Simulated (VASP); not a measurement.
# Ni (Fm-3m) in VASP: a series of runs

The runs below take Ni through electric field gradients, with LDA, PBEsol, r2SCAN.

All numbers are computed with VASP 6.6.1; they aren't measurements. Logs are shortened: lines on timing, memory, paths and dates and some standing lists are left out, and cuts for length are marked.

## 1. The cell of the first run

The structure is cubic, space group Fm-3m (No. 225). Conventional cell: a = 3.519 Å, b = 3.519 Å, c = 3.519 Å, α = 90.00°, β = 90.00°, γ = 90.00°. Within 3.3 Å of Ni (site symmetry m-3m) lie 12 Ni at 2.49 Å.

## 2. Electric field gradients, LDA, collinear spin, ferromagnetic start

Contents of INCAR:

```
SYSTEM = Ni
  PREC = Accurate
  ENCUT = 520
  EDIFF = 1E-8
  ISMEAR = -1
  SIGMA = 0.08
  LREAL = .False.
  LASPH = .True.
  NELM = 150
  ALGO = Normal
  ISIF = 2
  LWAVE = .False.
  LCHARG = .False.
  ISPIN = 2
  MAGMOM = 1.5
  LORBIT = 11
  LMAXMIX = 4
  LEFG = .True.
  NBANDS = 15
```

Contents of KPOINTS:

```
Automatic mesh
0
Gamma
  18 18 18
  0 0 0
```

Contents of POSCAR:

```
Ni
1.0
    0.0000000000      1.7596086113      1.7596086113
    1.7596086113      0.0000000000      1.7596086113
    1.7596086113      1.7596086113      0.0000000000
Ni
1
Direct
    0.0000000000      0.0000000000      0.0000000000
```

Potentials or basis: VASP PAW LDA potentials, release 64 (Ni).

Run with:

```sh
$ cat potpaw_LDA.64/Ni/POTCAR > POTCAR
$ mpirun -np 1 vasp_std > vasp.out
```

OUTCAR:

```text
SYSTEM = Ni
   PREC = Accurate
   ENCUT = 520
   EDIFF = 1E-8
   ISMEAR = -1
   LREAL = .False.
   LASPH = .True.
   NELM = 150
   ISIF = 2
   ISPIN = 2
   LORBIT = 11

 ion  position               nearest neighbor table
   1  0.000  0.000  0.000-

  LATTYP: Found a face centered cubic cell.
 ALAT       =     3.5192172226

  Lattice vectors:

 A1 = (   0.0000000000,   1.7596086113,   1.7596086113)
 A2 = (   1.7596086113,   0.0000000000,   1.7596086113)
 A3 = (   1.7596086113,   1.7596086113,   0.0000000000)

Analysis of symmetry for initial positions (statically):
=====================================================================
 Subroutine PRICEL returns:
 Original cell was already a primitive cell.

 Routine SETGRP: Setting up the symmetry group for a
 face centered cubic supercell.

 Subroutine GETGRP returns: Found 48 space group operations
 (whereof 48 operations were pure point group operations)
 out of a pool of 48 trial point group operations.

The static configuration has the point symmetry O_h .

Analysis of symmetry for dynamics (positions and initial velocities):
=====================================================================
 Subroutine PRICEL returns:
 Original cell was already a primitive cell.

 Routine SETGRP: Setting up the symmetry group for a
 face centered cubic supercell.

 Subroutine GETGRP returns: Found 48 space group operations
 (whereof 48 operations were pure point group operations)
 out of a pool of 48 trial point group operations.

The dynamic configuration has the point symmetry O_h .

Analysis of structural, dynamic, and magnetic symmetry:
=====================================================================
 Subroutine PRICEL returns:
 Original cell was already a primitive cell.

 Routine SETGRP: Setting up the symmetry group for a
 face centered cubic supercell.

 Subroutine GETGRP returns: Found 48 space group operations
 (whereof 48 operations were pure point group operations)
 out of a pool of 48 trial point group operations.

The overall configuration has the point symmetry O_h .

 Subroutine INISYM returns: Found 48 space group operations
 (whereof 48 operations are pure point group operations),
 and found     1 'primitive' translations

----------------------------------------------------------------------------------------

                                     Primitive cell

  volume of cell :      10.8963

  direct lattice vectors                    reciprocal lattice vectors
     0.000000000  1.759608611  1.759608611    -0.284154099  0.284154099  0.284154099
     1.759608611  0.000000000  1.759608611     0.284154099 -0.284154099  0.284154099
     1.759608611  1.759608611  0.000000000     0.284154099  0.284154099 -0.284154099

  length of vectors
     2.488462363  2.488462363  2.488462363     0.492169337  0.492169337  0.492169337

  position of ions in fractional coordinates (direct lattice)
     0.000000000  0.000000000  0.000000000

  ion indices of the primitive-cell ions
   primitive index   ion index
                 1           1

----------------------------------------------------------------------------------------

 KPOINTS: Automatic mesh

Automatic generation of k-mesh.
 Grid dimensions read from file:
 generate k-points for:   18   18   18

 Generating k-lattice:

  Cartesian coordinates                     Fractional coordinates (reciprocal lattice)
    -0.015786339  0.015786339  0.015786339     0.055555556  0.000000000  0.000000000
     0.015786339 -0.015786339  0.015786339     0.000000000  0.055555556  0.000000000
     0.015786339  0.015786339 -0.015786339     0.000000000  0.000000000  0.055555556

  Length of vectors
     0.027342741  0.027342741  0.027342741

  Shift w.r.t. Gamma in fractional coordinates (k-lattice)
     0.000000000  0.000000000  0.000000000

 Subroutine IBZKPT returns following result:
 ===========================================

 Found    195 irreducible k-points:

 Following reciprocal coordinates:
            Coordinates               Weight
  0.000000  0.000000  0.000000      1.000000
  0.055556  0.000000  0.000000      8.000000
  0.111111  0.000000  0.000000      8.000000
  0.166667  0.000000  0.000000      8.000000
  0.222222  0.000000  0.000000      8.000000
  0.277778  0.000000  0.000000      8.000000
[... 16 lines left out ...]
 -0.277778  0.055556  0.000000     24.000000
 -0.222222  0.055556  0.000000     24.000000
 [... further k-points ...]
   k-points           NKPTS =    195   k-points in BZ     NKDIM =    195   number of bands    NBANDS=     15
   number of dos      NEDOS =    301   number of ions     NIONS =      1
   total plane-waves  NPLWV =   8000
   dimension x,y,z NGX =    20 NGY =   20 NGZ =   20
   dimension x,y,z NGXF=    40 NGYF=   40 NGZF=   40
   ions per type =               1
   NGX,Y,Z   is equivalent  to a cutoff of  13.36, 13.36, 13.36 a.u.
   NGXF,Y,Z  is equivalent  to a cutoff of  26.72, 26.72, 26.72 a.u.
 SYSTEM =  Ni
   PREC   = accura    normal or accurate (medium, high low for compatibility)
   ISTART =      0    job   : 0-new  1-cont  2-samecut
   ICHARG =      2    charge: 1-file 2-atom 10-const
   ISPIN  =      2    spin polarized calculation?
   LNONCOLLINEAR =      F non collinear calculations
   LSORBIT =      F    spin-orbit coupling
   LASPH  =      T    aspherical Exc in radial PAW
   ENCUT  =  520.0 eV  38.22 Ry    6.18 a.u.   4.63  4.63  4.63*2*pi/ulx,y,z
   NELM   =    150;   NELMIN=  2; NELMDL= -5     # of ELM steps
   EDIFF  = 0.1E-07   stopping-criterion for ELM
   LREAL  =      F    real-space projection
   EDIFFG = 0.1E-06   stopping-criterion for IOM
   NSW    =      0    number of steps for IOM
   IBRION =     -1    ionic relax: 0-MD 1-quasi-New 2-CG
   NFREE  =      0    steps in history (QN), initial steepest desc. (CG)
   ISIF   =      2    stress and relaxation
   ISYM   =      2    0-nonsym 1-usesym 2-fastsym
   POTIM  = 0.5000    time-step for ionic-motion
   TEBEG  =    0.0;   TEEND  =   0.0 temperature during run
   PSTRESS=    0.0 pullay stress
   NELECT =      10.0000    total number of electrons
   NUPDOWN=      -1.0000    fix difference up-down
   EMIN   =  10.00;   EMAX   =-10.00  energy-range for DOS
   EFERMI =   0.00;   METHOD = LEGACY
   ISMEAR =    -1;   SIGMA  =   0.08  broadening in eV -4-tet -1-fermi 0-gaus
   EFERMI_NEDOS =   21; number of points for ismear=-14 and -15
   IALGO  =     38    algorithm
   IMIX   =      4    mixing-type and parameters
     AMIX     =   0.40;   BMIX     =  1.00
     AMIX_MAG =   1.60;   BMIX_MAG =  1.00
  volume/ion in A,a.u.               =      10.90        73.53
  Fermi-wavevector in a.u.,A,eV,Ry     =   1.590922  3.006406 34.436771  2.531031
  Thomas-Fermi vector in A             =   2.689542
   LORBIT       =     11    0 simple, 1 ext, 2 COOP (PROOUT), +10 PAW based schemes
   GGA     = CA    functional components
   LHFCALC =     F    Hartree Fock is set to
   AEXX    =    0.0000 exact exchange contribution
   IVDW    =     0    specifies the selected vdW correction
   LEPSILON=     F    determine dielectric tensor
   LRPA    =     F    only Hartree local field effects (RPA)
 spin polarized calculation
  energy-cutoff  :      520.00
  volume of cell :       10.90
 maximum number of plane-waves:       304
   NGX =  9   NGY =  9   NGZ =  9

 number of electron      10.0000009 magnetization       0.5932673

 Free energy of the ion-electron system (eV)
  ---------------------------------------------------
  ext. energy  EPLUGINS =         0.00000000
  ---------------------------------------------------
  free energy    TOTEN  =        -6.54852464 eV

  energy without entropy =       -6.51177987  energy(sigma->0) =       -6.53015226

 E-fermi :   8.9911     XC(G=0): -13.6033

 val. band max:        8.9842578416   @ k =  -0.1667   0.1667   0.0000
 cond. band min:       8.9961048402   @ k =   0.3889   0.0556   0.0000
 fundamental gap:      0.0118469986
 Fermi energy:         8.9911431941

 spin component 1

 k-point     1 :       0.0000    0.0000    0.0000
  band No.  band energies     occupation
      1       0.0310      1.00000
      2       6.6692      1.00000
      3       6.6692      1.00000
      4       6.6692      1.00000
      5       7.8128      1.00000
      6       7.8128      1.00000
      7      32.7765      0.00000
      8      36.5129      0.00000
      9      36.5129      0.00000
     10      36.5129      0.00000
     11      39.4743      0.00000
     12      39.4743      0.00000
     13      39.4743      0.00000
     14      42.6657      0.00000
     15      48.6235      0.00000
[... 397 lines left out ...]
 k-point    24 :      -0.2222    0.0556    0.0000
  band No.  band energies     occupation
      1       2.2131      1.00000
      2       6.2921      1.00000
      3       6.8888      1.00000
      4       6.9366      1.00000
      5       7.7227      1.00000
      6       8.0392      0.99999
      7      23.9807      0.00000
      8      31.0288      0.00000
      9      34.4622      0.00000
     10      36.3873      0.00000
     11      38.7989      0.00000
     12      39.1664      0.00000
     13      43.4929      0.00000
     14      44.3891      0.00000
     15      47.3919      0.00000

 [... further k-points ...]

 spin component 2

 k-point     1 :       0.0000    0.0000    0.0000
  band No.  band energies     occupation
      1       0.0725      1.00000
      2       7.2710      1.00000
      3       7.2710      1.00000
      4       7.2710      1.00000
      5       8.3737      0.99956
      6       8.3737      0.99956
      7      32.7587      0.00000
      8      36.5642      0.00000
      9      36.5642      0.00000
     10      36.5642      0.00000
     11      39.6342      0.00000
     12      39.6342      0.00000
     13      39.6342      0.00000
     14      42.6412      0.00000
     15      48.7901      0.00000
[... 397 lines left out ...]
 k-point    24 :      -0.2222    0.0556    0.0000
  band No.  band energies     occupation
      1       2.2737      1.00000
      2       6.8302      1.00000
      3       7.4674      1.00000
      4       7.5245      1.00000
      5       8.3001      0.99982
      6       8.6280      0.98943
      7      24.1505      0.00000
      8      31.1184      0.00000
      9      34.5051      0.00000
     10      36.5164      0.00000
     11      38.8993      0.00000
     12      39.2215      0.00000
     13      43.5602      0.00000
     14      44.5287      0.00000
     15      47.5654      0.00000

 [... further k-points ...]

------------------------ aborting loop because EDIFF is reached ----------------------------------------

  FORCE on cell =-STRESS in cart. coord.  units (eV):
  Direction    XX          YY          ZZ          XY          YZ          ZX
  --------------------------------------------------------------------------------------
  -------------------------------------------------------------------------------------
  Total       -1.1515058     -1.1515058     -1.1515058      0.0000000      0.0000000      0.0000000
  in kB     -169.3161863   -169.3161863   -169.3161863      0.0000000      0.0000000      0.0000000
  external PRESSURE =    -169.3161863 kB  Pullay stress =       0.0000000 kB

 VOLUME and BASIS-vectors are now :
 -----------------------------------------------------------------------------
  energy-cutoff  :      520.00
  volume of cell :       10.90
      direct lattice vectors                 reciprocal lattice vectors
     0.000000000  1.759608611  1.759608611    -0.284154099  0.284154099  0.284154099
     1.759608611  0.000000000  1.759608611     0.284154099 -0.284154099  0.284154099
     1.759608611  1.759608611  0.000000000     0.284154099  0.284154099 -0.284154099

 POSITION                                       TOTAL-FORCE (eV/Angst)
 -----------------------------------------------------------------------------------
      0.00000      0.00000      0.00000         0.000000      0.000000      0.000000
 -----------------------------------------------------------------------------------
    total drift:                                0.000000      0.000000      0.000000

  FREE ENERGIE OF THE ION-ELECTRON SYSTEM (eV)
  ---------------------------------------------------
  free  energy   TOTEN  =        -6.5485246433 eV

  energy  without entropy=       -6.5117798718  energy(sigma->0) =       -6.53015226

 Electric field gradients (V/A^2)
---------------------------------------------------------------------
 ion       V_xx      V_yy      V_zz      V_xy      V_xz      V_yz
---------------------------------------------------------------------
   1       0.000     0.000    -0.000    -0.002    -0.002    -0.002
---------------------------------------------------------------------

 Electric field gradients after diagonalization (V/A^2)
 (convention: |V_zz| > |V_xx| > |V_yy|)
----------------------------------------------------------------------
 ion       V_xx      V_yy      V_zz     asymmetry (V_yy - V_xx)/ V_zz
----------------------------------------------------------------------
   1       0.002     0.002    -0.003       0.000
----------------------------------------------------------------------

           NMR quadrupolar parameters

 Cq : quadrupolar parameter    Cq=e*Q*V_zz/h
 eta: asymmetry parameters     (V_yy - V_xx)/ V_zz
 Q  : nuclear electric quadrupole moment in mb (millibarn)
----------------------------------------------------------------------
 ion       Cq(MHz)       eta       Q (mb)
----------------------------------------------------------------------
   1      -0.000       0.000       1.000
----------------------------------------------------------------------

 total charge

# of ion       s       p       d       tot
------------------------------------------
    1        0.498   0.494   8.325   9.318

 magnetization (x)

# of ion       s       p       d       tot
------------------------------------------
    1       -0.005  -0.017   0.620   0.598
```

Wall time 96 s (1 thread of Intel Xeon Platinum 8259CL at 2.50GHz (Skylake/Cascade Lake), shared host); peak memory 0.16 GiB.

What came out:

```
Free energy                                           : -6.5485 eV
Pressure                                              : -16.9 GPa
Net moment                                            : 0.59 μB per cell
Site moments                                          : Ni +0.60 μB
Largest electric field gradient by atom               : under 0.05 V/Å² on every atom
Valence electrons inside the program's atomic spheres : Ni 9.32
```

Levels at points of the mesh, in eV from the Fermi level:
Spin up:
| k point | band 1 | band 2 | band 3 | band 4 | band 5 | band 6 | band 7 | band 8 | band 9 | band 10 |
| --- | --- | --- | --- | --- | --- | --- | --- | --- | --- | --- |
| (0.00, 0.00, 0.00) | -8.96 | -2.32 | -2.32 | -2.32 | -1.18 | -1.18 | 23.79 | 27.52 | 27.52 | 27.52 |
| (0.50, 0.00, 0.00) | -4.76 | -2.33 | -2.33 | -0.49 | -0.49 | -0.24 | 5.72 | 22.31 | 24.55 | 24.55 |
| (0.50, 0.50, 0.00) | -4.58 | -4.10 | -0.46 | -0.34 | -0.34 | 2.47 | 9.28 | 14.77 | 14.77 | 19.81 |
Spin down:
```csv
k point,band 3,band 4,band 5,band 6,band 7,band 8
"(0.00, 0.00, 0.00)",-1.72,-1.72,-0.62,-0.62,23.77,27.57
"(0.50, 0.00, 0.00)",-1.78,-0.21,0.15,0.15,6.09,22.28
"(0.50, 0.50, 0.00)",0.12,0.35,0.35,2.51,9.55,14.84
```

Caveat: the cell stands under tension.

(Continued in part 2 of 2.)
